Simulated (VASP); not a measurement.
# Ga2AsP (P6/mmm) in VASP: single point with PBE

Aim: the single point of Ga2AsP with PBE.

Program: VASP 6.6.1. These are calculated values, not measurements. Logs are shortened: lines on timing, memory, paths and dates and some standing lists are left out, and cuts for length are marked.

## (1) The cell of the first run

The structure is hexagonal, space group P6/mmm (No. 191). Conventional cell: a = 4.356 Å, b = 4.356 Å, c = 5.332 Å, α = 90.00°, β = 90.00°, γ = 120.00°. Ga (site symmetry -6m2) has 3 Ga at 2.51 Å and 3 As at 2.51 Å within 3.3 Å. P (site symmetry 6/mmm) has 2 As at 2.67 Å within 3.5 Å. As (site symmetry 6/mmm) has 6 Ga at 2.51 Å and 2 P at 2.67 Å within 3.3 Å.

## (2) Single point, PBE

Contents of INCAR:

```
SYSTEM = Ga2AsP
PREC = Accurate ; ENCUT = 520
EDIFF = 1E-7 ; ISMEAR = 0
SIGMA = 0.1 ; LREAL = .FALSE.
LASPH = .TRUE. ; NELM = 100
ALGO = Normal ; ISIF = 2
LWAVE = .FALSE. ; LCHARG = .FALSE.
GGA = PE ; NBANDS = 26
```

Contents of KPOINTS:

```
Automatic mesh
0
G
  6 6 4
  0 0 0
```

Contents of POSCAR:

```
Ga2AsP
1.0
    4.3558743300      0.0000000000      0.0000000000
   -2.1779371700      3.7722978300      0.0000000000
    0.0000000000      0.0000000000      5.3321424100
Ga P As
2 1 1
Direct
    0.3333333300      0.6666666700      0.0000000000
    0.6666666700      0.3333333300      0.0000000000
    0.0000000000      0.0000000000      0.5000000000
    0.0000000000      0.0000000000      0.0000000000
```

Potentials or basis: VASP PAW PBE potentials, release 64 (Ga_d, P, As).

On the command line:

```sh
cat potpaw_PBE.64/Ga_d/POTCAR potpaw_PBE.64/P/POTCAR potpaw_PBE.64/As/POTCAR > POTCAR
mpirun -np 1 vasp_std > vasp.out
```

OUTCAR:

```text
SYSTEM = Ga2AsP
   PREC = Accurate
   ENCUT = 520
   EDIFF = 1E-7
   ISMEAR = 0
   LREAL = .FALSE.
   LASPH = .TRUE.
   NELM = 100
   ISIF = 2
   GGA = PE

 ion  position               nearest neighbor table
   1  0.333  0.667  0.000-   2 2.51   4 2.51   2 2.51   4 2.51   4 2.51   2 2.51
   2  0.667  0.333  0.000-   1 2.51   4 2.51   1 2.51   4 2.51   4 2.51   1 2.51
   3  0.000  0.000  0.500-   4 2.67   4 2.67
   4  0.000  0.000  0.000-   1 2.51   2 2.51   2 2.51   1 2.51   2 2.51   1 2.51   3 2.67   3 2.67

  LATTYP: Found a hexagonal cell.
 ALAT       =     4.3558743300
 C/A-ratio  =     1.2241267782

  Lattice vectors:

 A1 = (   4.3558743300,   0.0000000000,   0.0000000000)
 A2 = (  -2.1779371700,   3.7722978300,   0.0000000000)
 A3 = (   0.0000000000,   0.0000000000,   5.3321424100)

Analysis of symmetry for initial positions (statically):
=====================================================================
 Subroutine PRICEL returns:
 Original cell was already a primitive cell.

 Routine SETGRP: Setting up the symmetry group for a
 hexagonal supercell.

 Subroutine GETGRP returns: Found 24 space group operations
 (whereof 24 operations were pure point group operations)
 out of a pool of 24 trial point group operations.

The static configuration has the point symmetry D_6h.

Analysis of symmetry for dynamics (positions and initial velocities):
=====================================================================
 Subroutine PRICEL returns:
 Original cell was already a primitive cell.

 Routine SETGRP: Setting up the symmetry group for a
 hexagonal supercell.

 Subroutine GETGRP returns: Found 24 space group operations
 (whereof 24 operations were pure point group operations)
 out of a pool of 24 trial point group operations.

The dynamic configuration has the point symmetry D_6h.

 Subroutine INISYM returns: Found 24 space group operations
 (whereof 24 operations are pure point group operations),
 and found     1 'primitive' translations

----------------------------------------------------------------------------------------

                                     Primitive cell

  volume of cell :      87.6159

  direct lattice vectors                    reciprocal lattice vectors
     4.355874330  0.000000000  0.000000000     0.229575035  0.132545208  0.000000000
    -2.177937170  3.772297830  0.000000000     0.000000000  0.265090416  0.000000000
     0.000000000  0.000000000  5.332142410     0.000000000  0.000000000  0.187541878

  length of vectors
     4.355874330  4.355874336  5.332142410     0.265090416  0.265090416  0.187541878

  position of ions in fractional coordinates (direct lattice)
     0.333333330  0.666666670  0.000000000
     0.666666670  0.333333330  0.000000000
     0.000000000  0.000000000  0.500000000
     0.000000000  0.000000000  0.000000000

  ion indices of the primitive-cell ions
   primitive index   ion index
                 1           1
                 2           2
                 3           3
                 4           4

----------------------------------------------------------------------------------------

 KPOINTS: Automatic mesh

Automatic generation of k-mesh.
 Grid dimensions read from file:
 generate k-points for:    6    6    4

 Generating k-lattice:

  Cartesian coordinates                     Fractional coordinates (reciprocal lattice)
     0.038262506  0.022090868  0.000000000     0.166666667  0.000000000  0.000000000
     0.000000000  0.044181736  0.000000000     0.000000000  0.166666667  0.000000000
     0.000000000  0.000000000  0.046885469     0.000000000  0.000000000  0.250000000

  Length of vectors
     0.044181736  0.044181736  0.046885469

  Shift w.r.t. Gamma in fractional coordinates (k-lattice)
     0.000000000  0.000000000  0.000000000

 Subroutine IBZKPT returns following result:
 ===========================================

 Found     21 irreducible k-points:

 Following reciprocal coordinates:
            Coordinates               Weight
  0.000000  0.000000  0.000000      1.000000
  0.166667  0.000000  0.000000      6.000000
  0.333333  0.000000  0.000000      6.000000
  0.500000  0.000000  0.000000      3.000000
  0.166667  0.166667  0.000000      6.000000
  0.333333  0.166667  0.000000     12.000000
[... 13 lines left out ...]
  0.333333  0.166667  0.500000     12.000000
  0.333333  0.333333  0.500000      2.000000
   k-points           NKPTS =     21   k-points in BZ     NKDIM =     21   number of bands    NBANDS=     26
   number of dos      NEDOS =    301   number of ions     NIONS =      4
   total plane-waves  NPLWV =  40960
   dimension x,y,z NGX =    32 NGY =   32 NGZ =   40
   dimension x,y,z NGXF=    64 NGYF=   64 NGZF=   80
   ions per type =               2   1   1
   NGX,Y,Z   is equivalent  to a cutoff of  12.21, 12.21, 12.47 a.u.
   NGXF,Y,Z  is equivalent  to a cutoff of  24.43, 24.43, 24.94 a.u.
 SYSTEM =  Ga2AsP
   PREC   = accura    normal or accurate (medium, high low for compatibility)
   ISTART =      0    job   : 0-new  1-cont  2-samecut
   ICHARG =      2    charge: 1-file 2-atom 10-const
   ISPIN  =      1    spin polarized calculation?
   LNONCOLLINEAR =      F non collinear calculations
   LSORBIT =      F    spin-orbit coupling
   LASPH  =      T    aspherical Exc in radial PAW
   ENCUT  =  520.0 eV  38.22 Ry    6.18 a.u.   8.10  8.10  9.91*2*pi/ulx,y,z
   NELM   =    100;   NELMIN=  2; NELMDL= -5     # of ELM steps
   EDIFF  = 0.1E-06   stopping-criterion for ELM
   LREAL  =      F    real-space projection
   EDIFFG = 0.1E-05   stopping-criterion for IOM
   NSW    =      0    number of steps for IOM
   IBRION =     -1    ionic relax: 0-MD 1-quasi-New 2-CG
   NFREE  =      0    steps in history (QN), initial steepest desc. (CG)
   ISIF   =      2    stress and relaxation
   ISYM   =      2    0-nonsym 1-usesym 2-fastsym
   POTIM  = 0.5000    time-step for ionic-motion
   TEBEG  =    0.0;   TEEND  =   0.0 temperature during run
   PSTRESS=    0.0 pullay stress
   NELECT =      36.0000    total number of electrons
   NUPDOWN=      -1.0000    fix difference up-down
   EMIN   =  10.00;   EMAX   =-10.00  energy-range for DOS
   EFERMI =   0.00;   METHOD = LEGACY
   ISMEAR =     0;   SIGMA  =   0.10  broadening in eV -4-tet -1-fermi 0-gaus
   EFERMI_NEDOS =   21; number of points for ismear=-14 and -15
   IALGO  =     38    algorithm
   IMIX   =      4    mixing-type and parameters
     AMIX     =   0.40;   BMIX     =  1.00
     AMIX_MAG =   1.60;   BMIX_MAG =  1.00
  volume/ion in A,a.u.               =      21.90       147.82
  Fermi-wavevector in a.u.,A,eV,Ry     =   1.217067  2.299924 20.153673  1.481253
  Thomas-Fermi vector in A             =   2.352400
   LORBIT       =      0    0 simple, 1 ext, 2 COOP (PROOUT), +10 PAW based schemes
   GGA     = PE    functional components
   LHFCALC =     F    Hartree Fock is set to
   AEXX    =    0.0000 exact exchange contribution
   IVDW    =     0    specifies the selected vdW correction
   LEPSILON=     F    determine dielectric tensor
   LRPA    =     F    only Hartree local field effects (RPA)
 non-spin polarized calculation
 Gauss-broadening in eV      SIGMA  =   0.10
  energy-cutoff  :      520.00
  volume of cell :       87.62
 maximum number of plane-waves:      2444
   NGX = 17   NGY = 17   NGZ = 19

 number of electron      35.9999999 magnetization

 Free energy of the ion-electron system (eV)
  ---------------------------------------------------
  ext. energy  EPLUGINS =         0.00000000
  ---------------------------------------------------
  free energy    TOTEN  =       -11.92906137 eV

  energy without entropy =      -11.90034608  energy(sigma->0) =      -11.91470373

 E-fermi :   4.3282     XC(G=0):  -9.7034

 val. band max:        4.2751452904   @ k =   0.1667   0.0000   0.5000
 cond. band min:       4.3534388207   @ k =   0.3333   0.1667   0.0000
 fundamental gap:      0.0782935303
 Fermi energy:         4.3282252233

 k-point     1 :       0.0000    0.0000    0.0000
  band No.  band energies     occupation
      1     -11.6500      2.00000
      2     -11.2362      2.00000
      3     -11.2362      2.00000
      4     -11.1969      2.00000
      5     -11.1969      2.00000
      6     -11.1878      2.00000
[... 18 lines left out ...]
     25      10.8627      0.00000
     26      11.0105      0.00000

 k-point     2 :       0.1667    0.0000    0.0000
  band No.  band energies     occupation
      1     -11.5627      2.00000
      2     -11.3539      2.00000
      3     -11.3269      2.00000
      4     -11.2045      2.00000
      5     -11.1903      2.00000
      6     -11.1180      2.00000
[... 18 lines left out ...]
     25      10.5400      0.00000
     26      10.6619      0.00000

 k-point     3 :       0.3333    0.0000    0.0000
  band No.  band energies     occupation
      1     -11.4931      2.00000
      2     -11.3986      2.00000
      3     -11.3974      2.00000
      4     -11.2184      2.00000
      5     -11.1773      2.00000
      6     -11.0849      2.00000
[... 18 lines left out ...]
     25      10.5564      0.00000
     26      11.1353      0.00000

 k-point     4 :       0.5000    0.0000    0.0000
  band No.  band energies     occupation
      1     -11.5491      2.00000
      2     -11.4216      2.00000
      3     -11.3278      2.00000
      4     -11.2249      2.00000
      5     -11.1710      2.00000
      6     -11.0862      2.00000
[... 18 lines left out ...]
     25      10.3951      0.00000
     26      10.6864      0.00000
[... 409 lines left out ...]
      1     -11.4921      2.00000
      2     -11.4330      2.00000
      3     -11.3480      2.00000
      4     -11.2216      2.00000
      5     -11.1736      2.00000
      6     -11.0680      2.00000
[... 18 lines left out ...]
     25      11.6218      0.00000
     26      12.6135      0.00000

 k-point    20 :       0.3333    0.1667    0.5000
  band No.  band energies     occupation
      1     -11.5939      2.00000
      2     -11.3661      2.00000
      3     -11.3382      2.00000
      4     -11.2393      2.00000
      5     -11.1499      2.00000
      6     -11.0551      2.00000
[... 18 lines left out ...]
     25      12.1411      0.00000
     26      12.1605      0.00000

 k-point    21 :       0.3333    0.3333    0.5000
  band No.  band energies     occupation
      1     -11.6501      2.00000
      2     -11.3310      2.00000
      3     -11.3310      2.00000
      4     -11.2525      2.00000
      5     -11.1009      2.00000
      6     -11.1009      2.00000
[... 18 lines left out ...]
     25      12.4970      0.00000
     26      13.1797      0.00000

------------------------ aborting loop because EDIFF is reached ----------------------------------------

  FORCE on cell =-STRESS in cart. coord.  units (eV):
  Direction    XX          YY          ZZ          XY          YZ          ZX
  --------------------------------------------------------------------------------------
  -------------------------------------------------------------------------------------
  Total       10.9610695     10.9610695     -2.7258809     -0.0000000      0.0000000      0.0000000
  in kB      200.4381833    200.4381837    -49.8464701     -0.0000003      0.0000000      0.0000000
  external PRESSURE =     117.0099656 kB  Pullay stress =       0.0000000 kB

 VOLUME and BASIS-vectors are now :
 -----------------------------------------------------------------------------
  energy-cutoff  :      520.00
  volume of cell :       87.62
      direct lattice vectors                 reciprocal lattice vectors
     4.355874330  0.000000000  0.000000000     0.229575035  0.132545208  0.000000000
    -2.177937170  3.772297830  0.000000000     0.000000000  0.265090416  0.000000000
     0.000000000  0.000000000  5.332142410     0.000000000  0.000000000  0.187541878

 POSITION                                       TOTAL-FORCE (eV/Angst)
 -----------------------------------------------------------------------------------
     -0.00000      2.51487      0.00000        -0.000000      0.000000     -0.000000
      2.17794      1.25743      0.00000         0.000000      0.000000      0.000000
      0.00000      0.00000      2.66607         0.000000      0.000000      0.000000
      0.00000      0.00000      0.00000         0.000000      0.000000      0.000000
 -----------------------------------------------------------------------------------
    total drift:                               -0.000000      0.000000      0.000000

  FREE ENERGIE OF THE ION-ELECTRON SYSTEM (eV)
  ---------------------------------------------------
  free  energy   TOTEN  =       -11.9290613738 eV

  energy  without entropy=      -11.9003460788  energy(sigma->0) =      -11.91470373
```

Wall time 28 s (1 thread of AMD EPYC 9R14 (Zen 4), shared host); peak memory 0.18 GiB.

Results:

| Item | Value |
| --- | --- |
| Free energy | -11.9291 eV |
| Pressure | 11.7 GPa |
| Band gap on the k mesh | zero (band 18 reaches 5.64 eV, above the bottom of band 19 at 3.80 eV) |
